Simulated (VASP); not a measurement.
Write the native input for VASP 6.6.1 that does the following.

| Item | Value |
| --- | --- |
| Task | electric field gradients |
| Functional | PBE |
| Potentials or basis | VASP PAW PBE potentials, release 64 (Cd, Se) |
| Cutoff | 400 eV |
| k mesh | 8 × 8 × 8 |
| Occupations | fermi-dirac, width 0.03 eV |
| Spin | no spin polarisation |
| Dipole correction | no |
| Further INCAR settings | ALGO = Normal; EDIFF = 1e-08; NBANDS = 16 |

The structure of CdSe lies in POSCAR:

```
CdSe
1.0
    0.0000000000      3.0395684866      3.0702711986
    3.0395684866      0.0000000000      3.0702711986
    3.0395684866      3.0395684866      0.0000000000
Cd Se
1 1
Direct
    0.0000000000      0.0000000000      0.0000000000
    0.2500000000      0.2500000000      0.2500000000
```

This cell differs from its parent crystal: equal xx and yy strain of -1 %.

These files were run (other wordings do the same):

INCAR

```
SYSTEM = CdSe
PREC = Accurate ; ENCUT = 400
EDIFF = 1E-8 ; ISMEAR = -1
SIGMA = 0.03 ; LREAL = .False.
LASPH = .True. ; NELM = 120
ALGO = Normal ; ISIF = 2
LWAVE = .False. ; LCHARG = .False.
GGA = PE ; LEFG = .True.
NBANDS = 16 ; GGA_COMPAT = .False.
```

KPOINTS

```
Automatic mesh
0
Gamma
  8 8 8
  0 0 0
```

Potentials or basis: VASP PAW PBE potentials, release 64 (Cd, Se).

Run with:

```bash
$ cat potpaw_PBE.64/Cd/POTCAR potpaw_PBE.64/Se/POTCAR > POTCAR
$ mpirun -np 1 vasp_std > vasp.out
```

Results of the run:

```yaml
Pressure: 2.3 GPa
Band_gap_on_the_k_mesh: 0.58 eV
Largest_electric_field_gradient_by_atom: Cd -3.0; Se +4.0 V/Å²
```

Caveat: the cell differs from its parent crystal (equal xx and yy strain of -1 %); semilocal functionals underestimate gaps, and a narrow one can read as zero; without QUAD_EFG the Cq values of the log hold for a quadrupole moment of 1 mb, not for the nuclei.

Run time: 33 s on 1 thread of Intel(R) Xeon(R) Platinum 8259CL CPU @ 2.50GHz (Skylake/Cascade Lake), with other jobs on the host, peak memory 0.17 GiB.
